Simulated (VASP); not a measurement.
# H (C2/m) in VASP: single point with PBEsol

Aim: the single point of H with PBEsol.

All numbers are computed with VASP 6.6.1; they aren't measurements. Logs are shortened: lines on timing, memory, paths and dates and some standing lists are left out, and cuts for length are marked.

### 1 The cell of the first run

It takes space group C2/m (No. 12, monoclinic). Conventional cell: a = 7.444 Å, b = 5.999 Å, c = 3.354 Å, α = 90.00°, β = 113.73°, γ = 90.00°. Within 4.4 Å of H (site symmetry 2/m) lie 2 H at 3.35 Å.

### 2 Single point, PBEsol

Contents of INCAR:

```
SYSTEM = H
  ALGO = Normal
  EDIFF = 1E-6
  ENCUT = 500
  GGA = PS
  GGA_COMPAT = .False.
  ISIF = 2
  ISMEAR = 1
  LASPH = .True.
  LCHARG = .False.
  LREAL = .False.
  LWAVE = .False.
  NBANDS = 6
  NELM = 120
  PREC = Accurate
  SIGMA = 0.15
```

Contents of KPOINTS:

```
k-points
0
Gamma
  4 4 6
  0 0 0
```

Contents of POSCAR:

```
H
1.0
    3.7219010000     -2.9995530000      0.0000000000
    3.7219010000      2.9995530000      0.0000000000
   -1.3495300000      0.0000000000      3.0699800000
H
1
Direct
    0.8569800000      0.1430200000      0.0000000000
```

Potentials or basis: VASP PAW PBE potentials, release 64 (H).

Launch:

```
$ cat potpaw_PBE.64/H/POTCAR > POTCAR
$ mpirun -np 1 vasp_std > vasp.out
```

OUTCAR:

```text
SYSTEM = H
   EDIFF = 1E-6
   ENCUT = 500
   GGA = PS
   ISIF = 2
   ISMEAR = 1
   LASPH = .True.
   LREAL = .False.
   NELM = 120
   PREC = Accurate

 ion  position               nearest neighbor table
   1  0.857  0.143  0.000-

  LATTYP: Found a base centered monoclinic cell.
 ALAT       =     7.4438020000
 B/A-ratio  =     0.8059196094
 C/A-ratio  =     0.4505099523
 COS(beta)  =    -0.4024235067

  Lattice vectors:

 A1 = (   3.7219010000,  -2.9995530000,   0.0000000000)
 A2 = (   3.7219010000,   2.9995530000,   0.0000000000)
 A3 = (  -1.3495300000,   0.0000000000,   3.0699800000)

Analysis of symmetry for initial positions (statically):
=====================================================================
 Subroutine PRICEL returns:
 Original cell was already a primitive cell.

 Routine SETGRP: Setting up the symmetry group for a
 base centered monoclinic supercell.

 Subroutine GETGRP returns: Found  4 space group operations
 (whereof  2 operations were pure point group operations)
 out of a pool of  4 trial point group operations.

The static configuration has the point symmetry C_2 .
 The point group associated with its full space group is C_2h.

Analysis of symmetry for dynamics (positions and initial velocities):
=====================================================================
 Subroutine PRICEL returns:
 Original cell was already a primitive cell.

 Routine SETGRP: Setting up the symmetry group for a
 base centered monoclinic supercell.

 Subroutine GETGRP returns: Found  4 space group operations
 (whereof  2 operations were pure point group operations)
 out of a pool of  4 trial point group operations.

The dynamic configuration has the point symmetry C_2 .
 The point group associated with its full space group is C_2h.

 Subroutine INISYM returns: Found  4 space group operations
 (whereof  2 operations are pure point group operations),
 and found     1 'primitive' translations

----------------------------------------------------------------------------------------

                                     Primitive cell

  volume of cell :      68.5468

  direct lattice vectors                    reciprocal lattice vectors
     3.721901000 -2.999553000  0.000000000     0.134339952 -0.166691504  0.059054390
     3.721901000  2.999553000  0.000000000     0.134339952  0.166691504  0.059054390
    -1.349530000  0.000000000  3.069980000     0.000000000  0.000000000  0.325735021

  length of vectors
     4.780153267  4.780153267  3.353506884     0.222082644  0.222082644  0.325735021

  position of ions in fractional coordinates (direct lattice)
     0.856980000  0.143020000  0.000000000

  ion indices of the primitive-cell ions
   primitive index   ion index
                 1           1

----------------------------------------------------------------------------------------

 KPOINTS: k-points

Automatic generation of k-mesh.
 Grid dimensions read from file:
 generate k-points for:    4    4    6

 Generating k-lattice:

  Cartesian coordinates                     Fractional coordinates (reciprocal lattice)
     0.033584988 -0.041672876  0.014763597     0.250000000  0.000000000  0.000000000
     0.033584988  0.041672876  0.014763597     0.000000000  0.250000000  0.000000000
     0.000000000  0.000000000  0.054289170     0.000000000  0.000000000  0.166666667

  Length of vectors
     0.055520661  0.055520661  0.054289170

  Shift w.r.t. Gamma in fractional coordinates (k-lattice)
     0.000000000  0.000000000  0.000000000

 Subroutine IBZKPT returns following result:
 ===========================================

 Found     34 irreducible k-points:

 Following reciprocal coordinates:
            Coordinates               Weight
  0.000000  0.000000  0.000000      1.000000
  0.250000 -0.000000 -0.000000      4.000000
  0.500000 -0.000000 -0.000000      2.000000
  0.250000  0.250000 -0.000000      2.000000
  0.500000  0.250000  0.000000      4.000000
 -0.250000  0.250000  0.000000      2.000000
[... 16 lines left out ...]
  0.500000  0.250000  0.333333      4.000000
 -0.250000  0.250000  0.333333      4.000000
 [... further k-points ...]
   k-points           NKPTS =     34   k-points in BZ     NKDIM =     34   number of bands    NBANDS=      6
   number of dos      NEDOS =    301   number of ions     NIONS =      1
   total plane-waves  NPLWV =  31104
   dimension x,y,z NGX =    36 NGY =   36 NGZ =   24
   dimension x,y,z NGXF=    72 NGYF=   72 NGZF=   48
   ions per type =               1
   NGX,Y,Z   is equivalent  to a cutoff of  12.52, 12.52, 11.90 a.u.
   NGXF,Y,Z  is equivalent  to a cutoff of  25.04, 25.04, 23.80 a.u.
 SYSTEM =  H
   PREC   = accura    normal or accurate (medium, high low for compatibility)
   ISTART =      0    job   : 0-new  1-cont  2-samecut
   ICHARG =      2    charge: 1-file 2-atom 10-const
   ISPIN  =      1    spin polarized calculation?
   LNONCOLLINEAR =      F non collinear calculations
   LSORBIT =      F    spin-orbit coupling
   LASPH  =      T    aspherical Exc in radial PAW
   ENCUT  =  500.0 eV  36.75 Ry    6.06 a.u.   8.72  8.72  6.11*2*pi/ulx,y,z
   NELM   =    120;   NELMIN=  2; NELMDL= -5     # of ELM steps
   EDIFF  = 0.1E-05   stopping-criterion for ELM
   LREAL  =      F    real-space projection
   EDIFFG = 0.1E-04   stopping-criterion for IOM
   NSW    =      0    number of steps for IOM
   IBRION =     -1    ionic relax: 0-MD 1-quasi-New 2-CG
   NFREE  =      0    steps in history (QN), initial steepest desc. (CG)
   ISIF   =      2    stress and relaxation
   ISYM   =      2    0-nonsym 1-usesym 2-fastsym
   POTIM  = 0.5000    time-step for ionic-motion
   TEBEG  =    0.0;   TEEND  =   0.0 temperature during run
   PSTRESS=    0.0 pullay stress
   NELECT =       1.0000    total number of electrons
   NUPDOWN=      -1.0000    fix difference up-down
   EMIN   =  10.00;   EMAX   =-10.00  energy-range for DOS
   EFERMI =   0.00;   METHOD = LEGACY
   ISMEAR =     1;   SIGMA  =   0.15  broadening in eV -4-tet -1-fermi 0-gaus
   EFERMI_NEDOS =   21; number of points for ismear=-14 and -15
   IALGO  =     38    algorithm
   IMIX   =      4    mixing-type and parameters
     AMIX     =   0.40;   BMIX     =  1.00
     AMIX_MAG =   1.60;   BMIX_MAG =  1.00
  volume/ion in A,a.u.               =      68.55       462.58
  Fermi-wavevector in a.u.,A,eV,Ry     =   0.400018  0.755924  2.177125  0.160014
  Thomas-Fermi vector in A             =   1.348632
   LORBIT       =      0    0 simple, 1 ext, 2 COOP (PROOUT), +10 PAW based schemes
   GGA     = PS    functional components
   LHFCALC =     F    Hartree Fock is set to
   AEXX    =    0.0000 exact exchange contribution
   IVDW    =     0    specifies the selected vdW correction
   LEPSILON=     F    determine dielectric tensor
   LRPA    =     F    only Hartree local field effects (RPA)
 non-spin polarized calculation
 Methfessel and Paxton  Order N= 1 SIGMA  =   0.15
  energy-cutoff  :      500.00
  volume of cell :       68.55
 maximum number of plane-waves:      1756
 NGX is ok and might be reduce to    36
   NGX = 17   NGY = 17   NGZ = 13

 number of electron       1.0000000 magnetization

 Free energy of the ion-electron system (eV)
  ---------------------------------------------------
  ext. energy  EPLUGINS =         0.00000000
  ---------------------------------------------------
  free energy    TOTEN  =        -0.15998242 eV

  energy without entropy =       -0.16762357  energy(sigma->0) =       -0.16252947

 E-fermi :  -6.0888     XC(G=0):  -2.8043

 val. band max:       -6.1807012441   @ k =   0.5000   0.5000   0.1667
 cond. band min:      -5.9945841680   @ k =  -0.2500  -0.2500   0.3333
 fundamental gap:      0.1861170761
 Fermi energy:        -6.0888394566

 k-point     1 :       0.0000    0.0000    0.0000
  band No.  band energies     occupation
      1      -6.6888      2.00000
      2       0.9420      0.00000
      3       4.2488      0.00000
      4       4.4921      0.00000
      5       5.5370      0.00000
      6       8.6925      0.00000

 k-point     2 :       0.2500   -0.0000   -0.0000
  band No.  band energies     occupation
      1      -6.5890      2.00003
      2       0.4605      0.00000
      3       3.3609      0.00000
      4       4.6794      0.00000
      5       7.6027      0.00000
      6       8.0276      0.00000

 k-point     3 :       0.5000   -0.0000   -0.0000
  band No.  band energies     occupation
      1      -6.4813      2.00136
      2      -0.0408      0.00000
      3       3.1877      0.00000
      4       5.0388      0.00000
      5       7.4450      0.00000
      6       7.7785      0.00000

 k-point     4 :       0.2500    0.2500   -0.0000
  band No.  band energies     occupation
      1      -6.5098      2.00053
      2       0.5793      0.00000
      3       2.4234      0.00000
      4       4.9567      0.00000
      5       6.0350      0.00000
      6       8.9284      0.00000

 k-point     5 :       0.5000    0.2500    0.0000
  band No.  band energies     occupation
      1      -6.4062      2.01081
      2       0.3801      0.00000
      3       1.9391      0.00000
      4       4.3485      0.00000
      5       6.5023      0.00000
      6       9.9204      0.00000

 k-point     6 :      -0.2500    0.2500    0.0000
  band No.  band energies     occupation
      1      -6.4914      2.00098
      2       0.4931      0.00000
      3       1.9244      0.00000
      4       5.3816      0.00000
      5       7.1607      0.00000
      6       9.7232      0.00000

 k-point     7 :       0.5000    0.5000   -0.0000
  band No.  band energies     occupation
      1      -6.3267      2.04745
      2       0.9076      0.00000
      3       1.6427      0.00000
      4       2.5004      0.00000
      5       6.9088      0.00000
      6       9.8106      0.00000

 k-point     8 :       0.0000    0.0000    0.1667
  band No.  band energies     occupation
      1      -6.4739      2.00171
      2       1.0369      0.00000
      3       4.1739      0.00000
      4       4.9432      0.00000
      5       6.4752      0.00000
      6       6.9057      0.00000
[... 91 lines left out ...]
 k-point    19 :       0.2500   -0.0000    0.3333
  band No.  band energies     occupation
      1      -5.8952     -0.06969
      2       1.4696      0.00000
      3       2.6678      0.00000
      4       4.9411      0.00000
      5       6.2519      0.00000
      6       6.8515      0.00000

 k-point    20 :       0.5000   -0.0000    0.3333
  band No.  band energies     occupation
      1      -5.8979     -0.07024
      2       1.4707      0.00000
      3       2.8208      0.00000
      4       4.4780      0.00000
      5       6.2786      0.00000
      6       8.0115      0.00000

 k-point    21 :      -0.2500    0.0000    0.3333
  band No.  band energies     occupation
      1      -5.9808      0.06670
      2       1.2988      0.00000
      3       4.3213      0.00000
      4       4.7200      0.00000
      5       6.3470      0.00000
      6       6.9619      0.00000

 k-point    22 :       0.2500    0.2500    0.3333
  band No.  band energies     occupation
      1      -5.8311     -0.03553
      2       1.9131      0.00000
      3       3.0314      0.00000
      4       3.2318      0.00000
      5       4.5272      0.00000
      6       7.6537      0.00000

 k-point    23 :       0.5000    0.2500    0.3333
  band No.  band energies     occupation
      1      -5.8319     -0.03599
      2       2.1236      0.00000
      3       2.5530      0.00000
      4       3.1132      0.00000
      5       5.5712      0.00000
      6       6.9871      0.00000

 k-point    24 :      -0.2500    0.2500    0.3333
  band No.  band energies     occupation
      1      -5.8962     -0.06990
      2       1.4644      0.00000
      3       2.6455      0.00000
      4       5.0016      0.00000
      5       5.8916      0.00000
      6       7.6594      0.00000

 [... further k-points ...]

------------------------ aborting loop because EDIFF is reached ----------------------------------------

  FORCE on cell =-STRESS in cart. coord.  units (eV):
  Direction    XX          YY          ZZ          XY          YZ          ZX
  --------------------------------------------------------------------------------------
  -------------------------------------------------------------------------------------
  Total       -0.2118187     -0.0140793     -1.0312519      0.0000000      0.0000000      0.4469779
  in kB       -4.9509448     -0.3290831    -24.1039633      0.0000000      0.0000000     10.4474355
  external PRESSURE =      -9.7946637 kB  Pullay stress =       0.0000000 kB

 VOLUME and BASIS-vectors are now :
 -----------------------------------------------------------------------------
  energy-cutoff  :      500.00
  volume of cell :       68.55
      direct lattice vectors                 reciprocal lattice vectors
     3.721901000 -2.999553000  0.000000000     0.134339952 -0.166691504  0.059054390
     3.721901000  2.999553000  0.000000000     0.134339952  0.166691504  0.059054390
    -1.349530000  0.000000000  3.069980000     0.000000000  0.000000000  0.325735021

 POSITION                                       TOTAL-FORCE (eV/Angst)
 -----------------------------------------------------------------------------------
      3.72190     -2.14156      0.00000         0.000000     -0.000000      0.000000
 -----------------------------------------------------------------------------------
    total drift:                                0.000000      0.000000      0.000000

  FREE ENERGIE OF THE ION-ELECTRON SYSTEM (eV)
  ---------------------------------------------------
  free  energy   TOTEN  =        -0.1599824210 eV

  energy  without entropy=       -0.1676235664  energy(sigma->0) =       -0.16252947
```

Wall time 3.5 s (1 thread of Intel Xeon 6975P-C (Granite Rapids), shared host); peak memory 0.16 GiB.

Results:

```yaml
Free_energy: -0.1600 eV
Pressure: -1.0 GPa
```

Levels at points of the mesh, in eV from the Fermi level:
```csv
k point,band 1,band 2,band 3,band 4,band 5
"(0.00, 0.00, 0.00)",-0.60,7.03,10.34,10.58,11.63
"(0.50, 0.00, 0.00)",-0.39,6.05,9.28,11.13,13.53
"(0.50, 0.50, 0.00)",-0.24,7.00,7.73,8.59,13.00
"(0.00, 0.00, 0.50)",0.40,7.41,10.09,11.44,11.54
"(0.50, 0.00, 0.50)",0.43,7.70,10.10,10.49,11.15
"(0.50, 0.50, 0.50)",0.44,7.67,10.16,11.08,11.20
```

Caveat: the PAW data sets were made with another functional, which shifts forces and pressure a little.
